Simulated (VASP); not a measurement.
Set up this calculation in VASP 6.6.1, as the native input.

```yaml
Task: single point
Functional: PBE
Potentials_or_basis: VASP PAW PBE potentials, release 64 (Zr_sv, S)
Cutoff: 520 eV
k_mesh: 4 × 4 × 4
Occupations: gaussian, width 0.1 eV
Spin: no spin polarisation
Dipole_correction: no
Further_INCAR_settings: ALGO = Normal; EDIFF = 1e-07; NBANDS = 39
```

The structure of Zr2S lies in POSCAR:

```
Zr2S
1.0
    5.0902093000      0.0000000000      0.0000000000
    0.0000000000      5.0902093000      0.0000000000
    0.0000000000      0.0000000000      5.0902093000
Zr S
4 2
Direct
    0.2500000000      0.2500000000      0.7500000000
    0.7500000000      0.2500000000      0.2500000000
    0.2500000000      0.7500000000      0.2500000000
    0.7500000000      0.7500000000      0.7500000000
    0.0000000000      0.0000000000      0.0000000000
    0.5000000000      0.5000000000      0.5000000000
```

The cell was built from a structure type or drawn by symmetry, and may not be a known phase.

These files were run (other wordings do the same):

INCAR

```
SYSTEM = Zr2S
ALGO = Normal
EDIFF = 1E-7
ENCUT = 520
GGA = PE
ISIF = 2
ISMEAR = 0
LASPH = .TRUE.
LCHARG = .FALSE.
LREAL = .FALSE.
LWAVE = .FALSE.
NBANDS = 39
NELM = 100
PREC = Accurate
SIGMA = 0.1
```

KPOINTS

```
k-points
0
G
  4 4 4
  0 0 0
```

Potentials or basis: VASP PAW PBE potentials, release 64 (Zr_sv, S).

The run is started by

```bash
$ cat potpaw_PBE.64/Zr_sv/POTCAR potpaw_PBE.64/S/POTCAR > POTCAR
$ mpirun -np 1 vasp_std > vasp.out
```

It gave:

The pressure is 25.7 GPa and the band gap on the k mesh is zero (bands 30 and 31 overlap by 0.74 eV).

Caveat: the cell stands under pressure.

Run time: 90 s on 1 thread of Intel Xeon 8259CL, on a shared host, peak memory 0.25 GiB.
